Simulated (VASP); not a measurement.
**CuO: relaxation of cell and atoms with LDA**

CuO:

```
Cu O
1.0
     2.05264   -1.97297    0.15999
     2.05264    1.97297    0.15999
    -0.39952    0.00000    5.03102
Cu O
2 2
Direct
  0.00000 0.50000 0.00000
  0.50000 0.00000 0.50000
  0.50044 0.49956 0.25000
  0.49956 0.50044 0.75000
```

```
Program                : VASP 6.6.1
Task                   : relaxation of cell and atoms
Functional             : LDA
Potentials or basis    : VASP PAW LDA potentials, release 64 (Cu, O)
Cutoff                 : 600 eV
k mesh                 : 14 × 14 × 8
Occupations            : gaussian, width 0.1 eV
Spin                   : no spin polarisation
Dipole correction      : no
Further INCAR settings : ALGO = Normal; EDIFF = 1e-06; IBRION = 2; EDIFFG = -0.005; NSW = 100; ISIF = 3
```

The relaxed volume is 10.31 Å³/atom, the relaxed cell is a = 2.856 Å, b = 2.856 Å, c = 5.056 Å, α = 90.02°, β = 90.02°, γ = 90.24° and the space group after relaxing (to 0.1 Å) is P4_2/mmc (No. 131). The energy gained by relaxing is 0.6 meV/atom and the ionic steps are 15. The pressure after relaxing is 0.0 GPa. The band gap on the k mesh is zero (bands 17 and 18 overlap by 1.21 eV).

Step by step:
| step | energy change (eV) | largest force (eV/Å) | pressure (GPa) | volume (Å³) |
| --- | --- | --- | --- | --- |
| 1 | 0.0000 | 0.0000 | 0.91 | 41.00 |
| 2 | -0.0003 | 0.0009 | -0.70 | 41.35 |
| 3 | -0.0007 | 0.0005 | -0.05 | 41.21 |
| 4 | -0.0008 | 0.0008 | -0.08 | 41.21 |
| 5 | -0.0011 | 0.0017 | 0.04 | 41.22 |
| 6 | -0.0016 | 0.0034 | 0.05 | 41.23 |
| 7 | -0.0021 | 0.0068 | -0.05 | 41.26 |
| 8 | -0.0022 | 0.0082 | -0.05 | 41.26 |
| 9 | -0.0021 | 0.0107 | -0.15 | 41.27 |
| 10 | -0.0022 | 0.0083 | -0.17 | 41.26 |
| 11 | -0.0006 | 0.0259 | 1.52 | 40.90 |
| 12 | -0.0022 | 0.0060 | 0.07 | 41.22 |
| 13 | -0.0022 | 0.0053 | 0.02 | 41.23 |
| 14 | -0.0022 | 0.0148 | -0.05 | 41.23 |
| 15 | -0.0022 | 0.0000 | -0.04 | 41.23 |

Final structure:
```
CELL_PARAMETERS angstrom
2.00879 -2.02358 0.15753
2.00879 2.02358 0.15753
-0.39776 0.00000 5.04016
ATOMIC_POSITIONS crystal
Cu 0.00000 0.50000 0.00000
Cu 0.50000 0.00000 0.50000
O 0.50010 0.49990 0.25000
O 0.49990 0.50010 0.75000
```

Levels at points of the mesh, in eV from the Fermi level:
```tsv
k point	band 15	band 16	band 17	band 18	band 19	band 20
(0.00, 0.00, 0.00)	-2.52	-2.12	0.70	0.71	1.63	6.13
(0.50, 0.00, 0.00)	-1.73	-1.64	0.23	0.46	3.39	6.07
(0.50, 0.50, 0.00)	-1.70	-1.29	-1.29	1.21	1.77	7.10
(0.00, 0.00, 0.50)	-1.69	-1.69	0.05	0.05	3.67	3.67
(0.50, 0.00, 0.50)	-2.21	-1.99	-0.12	0.71	4.14	6.06
(0.50, 0.50, 0.50)	-1.54	-1.54	-0.52	-0.52	3.76	3.76
```

Run time: 28 min on 1 thread of AMD EPYC 9R45 96-Core Processor (Zen 5) (shared host), peak memory 0.44 GiB.

Caveat: semilocal functionals often make such compounds metallic where correlation or magnetic order opens a gap, which also shifts bond lengths. With open d or f shells a metallic result of LDA can be an artefact of self-interaction; +U or a hybrid may open a gap.
